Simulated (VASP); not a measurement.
# Cd8HSe8 (a cell with a defect) in VASP: single point with r2SCAN

Aim: the single point of Cd8HSe8 (a cell with a defect) with r2SCAN.

Program: VASP 6.6.1. These are calculated values, not measurements. Logs are shortened: lines on timing, memory, paths and dates and some standing lists are left out, and cuts for length are marked.

## Step 1: The cell of the first run

The cell holds a defect, 17 atoms: a = 8.684 Å, b = 8.684 Å, c = 8.684 Å, α = 60.00°, β = 60.00°, γ = 60.00°.

## Step 2: Single point, r2SCAN

Contents of POSCAR:

```
Cd8HSe8
1.0
    0.0000000000      6.1405420000      6.1405420000
    6.1405420000      0.0000000000      6.1405420000
    6.1405420000      6.1405420000      0.0000000000
Cd Se H
8 8 1
Direct
    0.0000000000      0.0000000000      0.0000000000
    0.0000000000      0.0000000000      0.5000000000
    0.0000000000      0.5000000000      0.0000000000
    0.0000000000      0.5000000000      0.5000000000
    0.5000000000      0.0000000000      0.0000000000
    0.5000000000      0.0000000000      0.5000000000
    0.5000000000      0.5000000000      0.0000000000
    0.5000000000      0.5000000000      0.5000000000
    0.3750000000      0.3750000000      0.3750000000
    0.3750000000      0.3750000000      0.8750000000
    0.3750000000      0.8750000000      0.3750000000
    0.3750000000      0.8750000000      0.8750000000
    0.8750000000      0.3750000000      0.3750000000
    0.8750000000      0.3750000000      0.8750000000
    0.8750000000      0.8750000000      0.3750000000
    0.8750000000      0.8750000000      0.8750000000
    0.1250000000      0.1250000000      0.1250000000
```

Contents of INCAR.step1:

```
SYSTEM = Cd8HSe8
PREC = Accurate ; ENCUT = 440
ISMEAR = 0 ; SIGMA = 0.02
LREAL = .FALSE. ; LASPH = .TRUE.
NELM = 120 ; NBANDS = 86
GGA = PE ; ALGO = Normal
EDIFF = 1E-5 ; LWAVE = .TRUE.
LCHARG = .FALSE. ; GGA_COMPAT = .FALSE.
```

Contents of INCAR.step2:

```
SYSTEM = Cd8HSe8
PREC = Accurate ; ENCUT = 440
EDIFF = 1E-6 ; ISMEAR = 0
SIGMA = 0.02 ; LREAL = .FALSE.
LASPH = .TRUE. ; NELM = 120
ALGO = Normal ; ISIF = 2
LWAVE = .FALSE. ; LCHARG = .FALSE.
METAGGA = R2SCAN ; LMIXTAU = .TRUE.
NBANDS = 86 ; ISTART = 1
GGA_COMPAT = .FALSE.
```

Contents of KPOINTS:

```
Automatic mesh
0
G
  2 2 2
  0 0 0
```

Potentials or basis: VASP PAW PBE potentials, release 64 (Cd, Se, H).

On the command line:

```sh
$ cat potpaw_PBE.64/Cd/POTCAR potpaw_PBE.64/Se/POTCAR potpaw_PBE.64/H/POTCAR > POTCAR
$ cp INCAR.step1 INCAR
$ mpirun -np 1 vasp_std > vasp.out
$ cp INCAR.step2 INCAR
$ mpirun -np 1 vasp_std > vasp.out
```

OUTCAR:

```text
SYSTEM = Cd8HSe8
   PREC = Accurate
   ENCUT = 440
   EDIFF = 1E-6
   ISMEAR = 0
   LREAL = .FALSE.
   LASPH = .TRUE.
   NELM = 120
   ISIF = 2
   METAGGA = R2SCAN
   ISTART = 1

 ion  position               nearest neighbor table
   1  0.000  0.000  0.000-  12 2.66  14 2.66  15 2.66  16 2.66
   2  0.000  0.000  0.500-  11 2.66  13 2.66  15 2.66  16 2.66
   3  0.000  0.500  0.000-  10 2.66  13 2.66  14 2.66  16 2.66
   4  0.000  0.500  0.500-   9 2.66  13 2.66  14 2.66  15 2.66
   5  0.500  0.000  0.000-  10 2.66  11 2.66  12 2.66  16 2.66
   6  0.500  0.000  0.500-   9 2.66  11 2.66  12 2.66  15 2.66
[... 8 lines left out ...]
  15  0.875  0.875  0.375-   1 2.66   2 2.66   4 2.66   6 2.66
  16  0.875  0.875  0.875-   1 2.66   2 2.66   3 2.66   5 2.66
  17  0.125  0.125  0.125-

  LATTYP: Found a face centered cubic cell.
 ALAT       =    12.2810840000

  Lattice vectors:

 A1 = (   0.0000000000,   6.1405420000,   6.1405420000)
 A2 = (   6.1405420000,   0.0000000000,   6.1405420000)
 A3 = (   6.1405420000,   6.1405420000,   0.0000000000)

Analysis of symmetry for initial positions (statically):
=====================================================================
 Subroutine PRICEL returns:
 Original cell was already a primitive cell.

 Routine SETGRP: Setting up the symmetry group for a
 face centered cubic supercell.

 Subroutine GETGRP returns: Found 24 space group operations
 (whereof  6 operations were pure point group operations)
 out of a pool of 48 trial point group operations.

The static configuration has the point symmetry C_3v.
 The point group associated with its full space group is T_d .

Analysis of symmetry for dynamics (positions and initial velocities):
=====================================================================
 Subroutine PRICEL returns:
 Original cell was already a primitive cell.

 Routine SETGRP: Setting up the symmetry group for a
 face centered cubic supercell.

 Subroutine GETGRP returns: Found 24 space group operations
 (whereof  6 operations were pure point group operations)
 out of a pool of 48 trial point group operations.

The dynamic configuration has the point symmetry C_3v.
 The point group associated with its full space group is T_d .

 Subroutine INISYM returns: Found 24 space group operations
 (whereof  6 operations are pure point group operations),
 and found     1 'primitive' translations

----------------------------------------------------------------------------------------

                                     Primitive cell

  volume of cell :     463.0737

  direct lattice vectors                    reciprocal lattice vectors
     0.000000000  6.140542000  6.140542000    -0.081426037  0.081426037  0.081426037
     6.140542000  0.000000000  6.140542000     0.081426037 -0.081426037  0.081426037
     6.140542000  6.140542000  0.000000000     0.081426037  0.081426037 -0.081426037

  length of vectors
     8.684037777  8.684037777  8.684037777     0.141034033  0.141034033  0.141034033

  position of ions in fractional coordinates (direct lattice)
     0.000000000  0.000000000  0.000000000
     0.000000000  0.000000000  0.500000000
     0.000000000  0.500000000  0.000000000
     0.000000000  0.500000000  0.500000000
     0.500000000  0.000000000  0.000000000
     0.500000000  0.000000000  0.500000000
[... 9 lines left out ...]
     0.875000000  0.875000000  0.875000000
     0.125000000  0.125000000  0.125000000

  ion indices of the primitive-cell ions
   primitive index   ion index
                 1           1
                 2           2
                 3           3
                 4           4
                 5           5
                 6           6
[... 9 lines left out ...]
                16          16
                17          17

----------------------------------------------------------------------------------------

 KPOINTS: Automatic mesh

Automatic generation of k-mesh.
 Grid dimensions read from file:
 generate k-points for:    2    2    2

 Generating k-lattice:

  Cartesian coordinates                     Fractional coordinates (reciprocal lattice)
    -0.040713018  0.040713018  0.040713018     0.500000000  0.000000000  0.000000000
     0.040713018 -0.040713018  0.040713018     0.000000000  0.500000000  0.000000000
     0.040713018  0.040713018 -0.040713018     0.000000000  0.000000000  0.500000000

  Length of vectors
     0.070517017  0.070517017  0.070517017

  Shift w.r.t. Gamma in fractional coordinates (k-lattice)
     0.000000000  0.000000000  0.000000000

 Subroutine IBZKPT returns following result:
 ===========================================

 Found      3 irreducible k-points:

 Following reciprocal coordinates:
            Coordinates               Weight
  0.000000  0.000000  0.000000      1.000000
  0.500000  0.000000  0.000000      4.000000
  0.500000  0.500000  0.000000      3.000000
   k-points           NKPTS =      3   k-points in BZ     NKDIM =      3   number of bands    NBANDS=     86
   number of dos      NEDOS =    301   number of ions     NIONS =     17
   total plane-waves  NPLWV = 216000
   dimension x,y,z NGX =    60 NGY =   60 NGZ =   60
   dimension x,y,z NGXF=   120 NGYF=  120 NGZF=  120
   ions per type =               8   8   1
   NGX,Y,Z   is equivalent  to a cutoff of  11.49, 11.49, 11.49 a.u.
   NGXF,Y,Z  is equivalent  to a cutoff of  22.97, 22.97, 22.97 a.u.
 SYSTEM =  Cd8HSe8
   PREC   = accura    normal or accurate (medium, high low for compatibility)
   ISTART =      1    job   : 0-new  1-cont  2-samecut
   ICHARG =      0    charge: 1-file 2-atom 10-const
   ISPIN  =      1    spin polarized calculation?
   LNONCOLLINEAR =      F non collinear calculations
   LSORBIT =      F    spin-orbit coupling
   LASPH  =      T    aspherical Exc in radial PAW
   ENCUT  =  440.0 eV  32.34 Ry    5.69 a.u.  14.85 14.85 14.85*2*pi/ulx,y,z
   NELM   =    120;   NELMIN=  2; NELMDL=  0     # of ELM steps
   EDIFF  = 0.1E-05   stopping-criterion for ELM
   LREAL  =      F    real-space projection
   EDIFFG = 0.1E-04   stopping-criterion for IOM
   NSW    =      0    number of steps for IOM
   IBRION =     -1    ionic relax: 0-MD 1-quasi-New 2-CG
   NFREE  =      0    steps in history (QN), initial steepest desc. (CG)
   ISIF   =      2    stress and relaxation
   ISYM   =      2    0-nonsym 1-usesym 2-fastsym
   POTIM  = 0.5000    time-step for ionic-motion
   TEBEG  =    0.0;   TEEND  =   0.0 temperature during run
   PSTRESS=    0.0 pullay stress
   NELECT =     145.0000    total number of electrons
   NUPDOWN=      -1.0000    fix difference up-down
   EMIN   =  10.00;   EMAX   =-10.00  energy-range for DOS
   EFERMI =   0.00;   METHOD = LEGACY
   ISMEAR =     0;   SIGMA  =   0.02  broadening in eV -4-tet -1-fermi 0-gaus
   EFERMI_NEDOS =   21; number of points for ismear=-14 and -15
   IALGO  =     38    algorithm
   IMIX   =      4    mixing-type and parameters
     AMIX     =   0.40;   BMIX     =  1.00
     AMIX_MAG =   1.60;   BMIX_MAG =  1.00
  volume/ion in A,a.u.               =      27.24       183.82
  Fermi-wavevector in a.u.,A,eV,Ry     =   1.111683  2.100775 16.814598  1.235838
  Thomas-Fermi vector in A             =   2.248248
   LORBIT       =      0    0 simple, 1 ext, 2 COOP (PROOUT), +10 PAW based schemes
   METAGGA = R2SCAN    functional components
   LHFCALC =     F    Hartree Fock is set to
   AEXX    =    0.0000 exact exchange contribution
   IVDW    =     0    specifies the selected vdW correction
   LEPSILON=     F    determine dielectric tensor
   LRPA    =     F    only Hartree local field effects (RPA)
 non-spin polarized calculation
 Gauss-broadening in eV      SIGMA  =   0.02
  energy-cutoff  :      440.00
  volume of cell :      463.07
 maximum number of plane-waves:      9756
 NGX is ok and might be reduce to    60

 number of electron     145.0000006 magnetization

 Free energy of the ion-electron system (eV)
  ---------------------------------------------------
  ext. energy  EPLUGINS =         0.00000000
  ---------------------------------------------------
  free energy    TOTEN  =      -287.92088931 eV

  energy without entropy =     -287.91639527  energy(sigma->0) =     -287.91864229

 E-fermi :   0.7073     XC(G=0):  -9.3531

 val. band max:        0.6977454823   @ k =   0.5000   0.0000   0.0000
 cond. band min:       0.9467219538   @ k =   0.5000   0.5000   0.0000
 fundamental gap:      0.2489764715
 Fermi energy:         0.7072842078

 k-point     1 :       0.0000    0.0000    0.0000
  band No.  band energies     occupation
      1     -12.4123      2.00000
      2     -12.0717      2.00000
      3     -12.0428      2.00000
      4     -12.0428      2.00000
      5     -12.0428      2.00000
      6     -11.9418      2.00000
[... 76 lines left out ...]
     83       4.5737      0.00000
     84       5.7074      0.00000

 k-point     2 :       0.5000    0.0000    0.0000
  band No.  band energies     occupation
      1     -12.2430      2.00000
      2     -12.2219      2.00000
      3     -12.0290      2.00000
      4     -11.9879      2.00000
      5     -11.9879      2.00000
      6     -11.9879      2.00000
[... 76 lines left out ...]
     83       5.9456      0.00000
     84       5.9490      0.00000

 k-point     3 :       0.5000    0.5000    0.0000
  band No.  band energies     occupation
      1     -12.1821      2.00000
      2     -12.1700      2.00000
      3     -12.0671      2.00000
      4     -12.0486      2.00000
      5     -12.0460      2.00000
      6     -12.0460      2.00000
[... 76 lines left out ...]
     83       5.8521      0.00000
     84       5.9479      0.00000
 [bands above 84 left out]

------------------------ aborting loop because EDIFF is reached ----------------------------------------

  FORCE on cell =-STRESS in cart. coord.  units (eV):
  Direction    XX          YY          ZZ          XY          YZ          ZX
  --------------------------------------------------------------------------------------
  -------------------------------------------------------------------------------------
  Total        0.4481937      0.4481937      0.4481937     -0.0000000      0.0000000     -0.0000000
  in kB        1.5506944      1.5506944      1.5506944     -0.0000000      0.0000000     -0.0000000
  external PRESSURE =       1.5506944 kB  Pullay stress =       0.0000000 kB

 VOLUME and BASIS-vectors are now :
 -----------------------------------------------------------------------------
  energy-cutoff  :      440.00
  volume of cell :      463.07
      direct lattice vectors                 reciprocal lattice vectors
     0.000000000  6.140542000  6.140542000    -0.081426037  0.081426037  0.081426037
     6.140542000  0.000000000  6.140542000     0.081426037 -0.081426037  0.081426037
     6.140542000  6.140542000  0.000000000     0.081426037  0.081426037 -0.081426037

 POSITION                                       TOTAL-FORCE (eV/Angst)
 -----------------------------------------------------------------------------------
      0.00000      0.00000      0.00000         0.156337      0.156337      0.156337
      3.07027      3.07027      0.00000        -0.156337     -0.156337      0.156337
      3.07027      0.00000      3.07027        -0.156337      0.156337     -0.156337
      6.14054      3.07027      3.07027         0.023875     -0.023875     -0.023875
      0.00000      3.07027      3.07027         0.156337     -0.156337     -0.156337
      3.07027      6.14054      3.07027        -0.023875      0.023875     -0.023875
[... 9 lines left out ...]
     10.74595     10.74595     10.74595        -0.000000     -0.000000      0.000000
      1.53514      1.53514      1.53514        -0.000000     -0.000000      0.000000
 -----------------------------------------------------------------------------------
    total drift:                               -0.000001     -0.000001     -0.000001

  FREE ENERGIE OF THE ION-ELECTRON SYSTEM (eV)
  ---------------------------------------------------
  free  energy   TOTEN  =      -287.9208893103 eV

  energy  without entropy=     -287.9163952709  energy(sigma->0) =     -287.91864229
```

Wall time 4.7 min (1 thread of Intel Xeon 6975P-C (Granite Rapids), shared host); peak memory 0.56 GiB.

What came out:

| Item | Value |
| --- | --- |
| Free energy | -287.9209 eV |
| Pressure | 0.2 GPa |
| Largest force | 0.271 eV/Å |
| Band gap on the k mesh | zero (an odd number of electrons rules out a gap without spin polarisation) |

Forces on the atoms (eV/Å):
```
Cd   0.156  0.156  0.156
Cd  -0.156 -0.156  0.156
Cd  -0.156  0.156 -0.156
Cd   0.024 -0.024 -0.024
Cd   0.156 -0.156 -0.156
Cd  -0.024  0.024 -0.024
Cd  -0.024 -0.024  0.024
Cd   0.024  0.024  0.024
Se   0.000  0.000  0.000
Se   0.000  0.000  0.171
Se   0.000  0.171  0.000
Se  -0.171  0.000  0.000
Se   0.171  0.000  0.000
Se   0.000 -0.171  0.000
Se   0.000  0.000 -0.171
Se   0.000  0.000  0.000
H    0.000  0.000  0.000
```

Levels at points of the mesh, in eV from the Fermi level:
```tsv
k point	band 69	band 70	band 71	band 72	band 73	band 74	band 75	band 76	band 77	band 78
(0.00, 0.00, 0.00)	-0.96	-0.94	-0.26	-0.26	-0.26	1.19	2.54	2.54	2.54	2.57
(0.50, 0.00, 0.00)	-0.65	-0.65	-0.63	-0.63	-0.01	2.41	2.62	3.80	3.81	3.81
(0.50, 0.50, 0.00)	-1.00	-1.00	-1.00	-0.98	0.24	3.38	3.68	3.88	3.88	3.91
```

Caveat: the k points lie up to 0.44 Å⁻¹ apart, too coarse for converged energies and pressures of a metal; the PAW data sets were made with another functional, which shifts forces and pressure a little; an odd number of electrons without spin polarisation forces a metal; a magnetic or distorted state may lie lower.

The gap in the log of VASP goes by the Fermi energy; the results here count the filled bands.